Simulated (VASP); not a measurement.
# V2O5 (cubic X2O5 type): single point with PBE

The system is V2O5 (cubic X2O5 type).

```xyz
14
Lattice="4.8648 0.0000 0.0000 0.0000 4.8648 0.0000 0.0000 0.0000 4.8648" Properties=species:S:1:pos:R:3 pbc="T T T"
V     0.0000    0.0000    0.0000
V     2.4324    2.4324    0.0000
V     2.4324    0.0000    2.4324
V     0.0000    2.4324    2.4324
O     2.4324    0.0000    0.0000
O     0.0000    2.4324    0.0000
O     0.0000    0.0000    2.4324
O     2.4324    2.4324    2.4324
O     3.6486    3.6486    1.2162
O     3.6486    1.2162    3.6486
O     1.2162    3.6486    3.6486
O     3.6486    1.2162    1.2162
O     1.2162    3.6486    1.2162
O     1.2162    1.2162    3.6486
```

```
Program             : VASP 6.6.1
Task                : single point
Functional          : PBE
Potentials or basis : VASP PAW PBE potentials, release 64 (V_sv, O)
Cutoff              : 520 eV
k mesh              : 8 × 8 × 8
Occupations         : fermi-dirac, width 0.0612256 eV
Spin                : no spin polarisation
```

* Pressure: 10.8 GPa
* Band gap on the k mesh: zero (bands 56 and 57 overlap by 0.59 eV)

Levels at points of the mesh, in eV from the Fermi level:
```tsv
k point	band 53	band 54	band 55	band 56	band 57	band 58	band 59	band 60
(0.00, 0.00, 0.00)	-0.18	0.32	0.32	0.32	0.32	0.32	0.32	0.34
(0.50, 0.00, 0.00)	-0.87	-0.87	-0.61	-0.61	-0.22	-0.22	0.08	0.08
(0.50, 0.50, 0.00)	-0.05	-0.05	0.05	0.05	0.29	0.29	0.43	0.43
(0.50, 0.50, 0.50)	-1.17	-0.77	-0.77	-0.77	1.07	1.07	1.07	1.17
```

Run time: 6.4 min on 1 thread of Intel(R) Xeon(R) Platinum 8259CL CPU @ 2.50GHz (Skylake/Cascade Lake), on a shared host, peak memory 0.32 GiB.

Caveat: the cell stands under pressure; the run has no spin polarisation. With open d or f shells a metallic result of PBE can be an artefact of self-interaction; +U or a hybrid may open a gap.
